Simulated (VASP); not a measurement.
## Mg2O5: single point with PBE

Mg2O5:

```
Mg O
1.0
     3.53754    0.00000    0.00000
    -1.76877    3.06360    0.00000
     0.00000    0.00000    8.57468
Mg O
2 5
Direct
  0.00000 0.00000 0.27596
  0.00000 0.00000 0.72404
  0.33333 0.66667 0.81447
  0.33333 0.66667 0.18553
  0.66667 0.33333 0.18553
  0.66667 0.33333 0.81447
  0.00000 0.00000 0.50000
```

The cell was generated, and may not be a known phase.

```json
{"Program": "VASP 6.6.1", "Task": "single point", "Functional": "PBE", "Potentials or basis": "VASP PAW PBE potentials, release 64 (Mg, O)", "Cutoff": "600 eV", "k mesh": "5 × 5 × 2", "Occupations": "gaussian, width 0.2 eV", "Spin": "no spin polarisation"}
```

```yaml
Pressure: -0.4 GPa
Largest_force: 0.048 eV/Å
Band_gap_on_the_k_mesh: zero (bands 17 and 18 overlap by 0.39 eV)
```

Forces in eV/Å, atoms in the order of the input:
```
Mg   0.000  0.000  0.022
Mg   0.000  0.000 -0.022
O    0.000  0.000 -0.048
O    0.000  0.000  0.048
O    0.000  0.000  0.048
O    0.000  0.000 -0.048
O    0.000  0.000  0.000
```

Stress tensor (GPa, compression positive):
```
-0.49  0.00  0.00
 0.00 -0.49  0.00
 0.00  0.00 -0.25
```

Levels at points of the mesh, in eV from the Fermi level:
```tsv
k point	band 12	band 13	band 14	band 15	band 16	band 17	band 18	band 19	band 20	band 21
(0.00, 0.00, 0.00)	-1.37	-0.22	-0.22	-0.12	-0.12	0.14	0.19	0.19	0.38	5.50
(0.00, 0.00, 0.50)	-1.56	-0.18	-0.18	-0.17	-0.17	0.14	0.20	0.20	0.38	6.07
```

Run time: 33 s on 1 thread of Intel Xeon 8481C, with other jobs on the host, peak memory 0.22 GiB.

Caveat: the k points lie up to 0.41 Å⁻¹ apart; semilocal functionals underestimate gaps, and a narrow one can read as zero.
